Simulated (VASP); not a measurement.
## Mo6Se13 (a cell with a defect): single point with PBE

System: Mo6Se13 (a cell with a defect).

```
Mo Se
1.0
    -4.98144    4.79339   -7.49575
     6.64192    1.91736   -7.49575
    -1.66048   -6.71075   -7.49575
Mo Se
12 26
Direct
  0.87217 0.95043 0.17716
  0.41196 0.56177 0.02601
  0.17750 0.87530 0.94681
  0.71739 0.48708 0.79529
  0.02331 0.41063 0.56581
  0.64144 0.25585 0.10246
  0.94862 0.17990 0.87124
  0.48460 0.79512 0.71984
  0.25666 0.10446 0.63844
  0.79296 0.71596 0.49069
  0.33684 0.33142 0.33134
  0.56600 0.02306 0.41051
  0.36150 0.89996 0.51534
  0.13044 0.21057 0.43608
  0.67211 0.82070 0.28428
  0.44079 0.12789 0.20755
  0.97864 0.74911 0.05422
  0.28223 0.66890 0.82596
  0.90038 0.51710 0.36450
  0.21065 0.43884 0.13249
  0.74629 0.05458 0.97530
  0.51612 0.35992 0.90014
  0.05370 0.97925 0.74327
  0.58943 0.59216 0.59463
  0.82145 0.28475 0.66996
  0.50997 0.04843 0.66382
  0.27880 0.35889 0.58445
  0.82043 0.96907 0.43264
  0.58976 0.27682 0.35650
  0.12382 0.89416 0.19935
  0.43061 0.81726 0.97427
  0.04550 0.66228 0.50954
  0.35569 0.58397 0.27767
  0.89538 0.20368 0.12435
  0.66522 0.50897 0.04922
  0.20266 0.12823 0.89221
  0.73836 0.74112 0.74361
  0.97050 0.43384 0.81907
```

This cell differs from its parent crystal: atoms taken out, then relaxed in part.

| Item | Value |
| --- | --- |
| Program | VASP 6.6.1 |
| Task | single point |
| Functional | PBE |
| Potentials or basis | VASP PAW PBE potentials, release 64 (Mo_sv, Se) |
| Cutoff | 520 eV |
| k mesh | 2 × 2 × 2, shifted |
| Occupations | gaussian, width 0.01 eV |
| Spin | collinear spin |

| Item | Value |
| --- | --- |
| Pressure | 0.4 GPa |
| Largest force | 0.199 eV/Å |
| Band gap on the k mesh | zero (filled and empty bands touch) |
| Net moment | 0.00 μB per cell |
| Valence electrons inside the program's atomic spheres | Mo 12.35, 12.38, 12.37 (each value once); Se 3.86, 3.85, 3.81 (each value once) |

Forces in eV/Å, atoms in the order of the input:
```
Mo  -0.188  0.005 -0.001
Mo   0.090 -0.166 -0.001
Mo  -0.099 -0.157  0.002
Mo  -0.029  0.044 -0.002
Mo   0.098  0.161 -0.001
Mo   0.053  0.003 -0.002
Mo  -0.024 -0.047 -0.002
Mo   0.012 -0.027  0.002
Mo   0.018  0.024  0.002
Mo  -0.086  0.164  0.002
Mo   0.185 -0.008  0.002
Mo  -0.029  0.004  0.002
Se   0.000  0.000  0.069
Se  -0.007 -0.008  0.066
Se   0.011 -0.002  0.066
Se  -0.024 -0.014  0.023
Se   0.061  0.041  0.184
Se  -0.003  0.010  0.066
Se   0.005 -0.074  0.184
Se  -0.066  0.032  0.184
Se   0.022 -0.023  0.010
Se   0.009  0.031  0.010
Se   0.000  0.028  0.023
Se   0.024 -0.014  0.023
Se  -0.031 -0.007  0.010
Se   0.000  0.000 -0.065
Se  -0.010 -0.010 -0.065
Se   0.014 -0.004 -0.065
Se  -0.026 -0.009 -0.028
Se   0.063  0.046 -0.183
Se  -0.003  0.014 -0.065
Se   0.008 -0.078 -0.183
Se  -0.071  0.032 -0.183
Se   0.021 -0.023 -0.007
Se   0.009  0.030 -0.007
Se   0.005  0.027 -0.028
Se   0.021 -0.018 -0.028
Se  -0.030 -0.007 -0.007
```

Levels at points of the mesh, in eV from the Fermi level:
Spin up:
| k point | band 157 | band 158 | band 159 | band 160 | band 161 | band 162 | band 163 | band 164 | band 165 | band 166 |
| --- | --- | --- | --- | --- | --- | --- | --- | --- | --- | --- |
| (0.25, 0.25, 0.25) | -0.75 | -0.73 | -0.70 | -0.70 | -0.04 | 0.01 | 0.06 | 0.08 | 0.16 | 1.12 |
Spin down:
```tsv
k point	band 157	band 158	band 159	band 160	band 161	band 162	band 163	band 164	band 165	band 166
(0.25, 0.25, 0.25)	-0.75	-0.73	-0.70	-0.70	-0.04	0.01	0.06	0.08	0.16	1.12
```

It took 5.5 min on 1 × NVIDIA H100 80GB with 1 thread of AMD EPYC 7R13 Processor (Zen 3), on a shared host, peak memory 2.1 GiB.

Caveat: the cell differs from its parent crystal (atoms taken out, then relaxed in part).
